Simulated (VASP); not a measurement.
**AlFe3B: single point with PBEsol**

Crystal: AlFe3B.

```xyz
5
Lattice="3.8223 0.0000 0.0000 0.0000 3.8223 0.0000 0.0000 0.0000 3.8223" Properties=species:S:1:pos:R:3 pbc="T T T"
Fe    0.0000    0.0000    1.9112
Fe    0.0000    1.9112    0.0000
Fe    1.9112    0.0000    0.0000
Al    1.9112    1.9112    1.9112
B     0.0000    0.0000    0.0000
```

| Item | Value |
| --- | --- |
| Program | VASP 6.6.1 |
| Task | single point |
| Functional | PBEsol |
| Potentials or basis | VASP PAW PBE potentials, release 64 (Fe, Al, B) |
| Cutoff | 640 eV |
| k mesh | 7 × 7 × 7 |
| Occupations | fermi-dirac, width 0.05 eV |
| Spin | collinear spin, ferrimagnetic start |
| Starting moments | [3.0, -3.0, 3.0, 0.0, 0.0] μB |

| Quantity | Value |
| --- | --- |
| Pressure | -7.1 GPa |
| Net moment | 4.11 μB per cell |
| Site moments | Fe +1.47; Al -0.06; B -0.13 μB |
| Valence electrons inside the program's atomic spheres | Fe 7.46; Al 0.73; B 2.11 |

Levels at points of the mesh, in eV from the Fermi level:
Spin up:
```
           k point  band 13  band 14  band 15  band 16  band 17  band 18  band 19  band 20  band 21  band 22
(0.00, 0.00, 0.00)    -1.58    -1.02    -1.02    -0.28    -0.19    -0.19    -0.19     4.54     4.79     4.79
```
Spin down:
```
           k point  band 10  band 11  band 12  band 13  band 14  band 15  band 16  band 17
(0.00, 0.00, 0.00)    -1.81     0.16     0.16     0.17     0.17     0.17     1.25     1.36
```

It took 3.4 min on 4 MPI ranks on Intel(R) Xeon(R) Platinum 8259CL CPU @ 2.50GHz (Skylake/Cascade Lake) (shared host), peak memory 0.42 GiB a rank.

Caveat: the cell stands under tension; the PAW data sets were made with another functional, which shifts forces and pressure a little.
